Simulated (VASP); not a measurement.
Sc2Ga4S, 7 atoms in the cell. The structure is tetragonal, space group P4/mmm (No. 123). The conventional cell has a = 3.896 Å, b = 3.896 Å, c = 8.777 Å, α = 90.00°, β = 90.00°, γ = 90.00°. Within 3.7 Å of Sc (site symmetry 4/mmm) lie 8 Ga at 2.80 Å. Sc (site symmetry 4/mmm) has 4 S at 2.75 Å and 8 Ga at 3.07 Å within 3.6 Å. Within 3.6 Å of Ga (site symmetry 2mm) lie 4 Ga at 2.75 Å and 4 Sc at 2.80 to 3.07 Å and 2 S at 3.07 Å. S (site symmetry 4/mmm) has 4 Sc at 2.75 Å and 8 Ga at 3.07 Å within 3.6 Å.  This cell differs from its parent crystal: atoms taken out.

- Program: VASP 6.6.1
- Task: single point
- Functional: PBE
- Potentials or basis: VASP PAW PBE potentials, release 64 (Sc_sv, Ga_d, S)
- Cutoff: 520 eV
- k mesh: 4 × 4 × 2
- Occupations: gaussian, width 0.1 eV
- Spin: collinear spin
- Starting moments: [1.0, 1.0, 0.0, 0.0, 0.0, 0.0, 0.0] μB
- Dipole correction: no
- Further INCAR settings: ALGO = Normal; EDIFF = 1e-06; NBANDS = 53

Potentials or basis: VASP PAW PBE potentials, release 64 (Sc_sv, Ga_d, S).

Command:

```bash
$ cat potpaw_PBE.64/Sc_sv/POTCAR potpaw_PBE.64/Ga_d/POTCAR potpaw_PBE.64/S/POTCAR > POTCAR
$ mpirun -np 1 vasp_std > vasp.out
```

Hardware: 1 thread of Intel Xeon 8481C, on a shared host.

Q: How long does it take, and how much memory?

A: Wall time 4.8 min on 1 thread of Intel Xeon 8481C, with other jobs on the host, peak memory 0.36 GiB. Counts: scf iterations 16, k points 12.
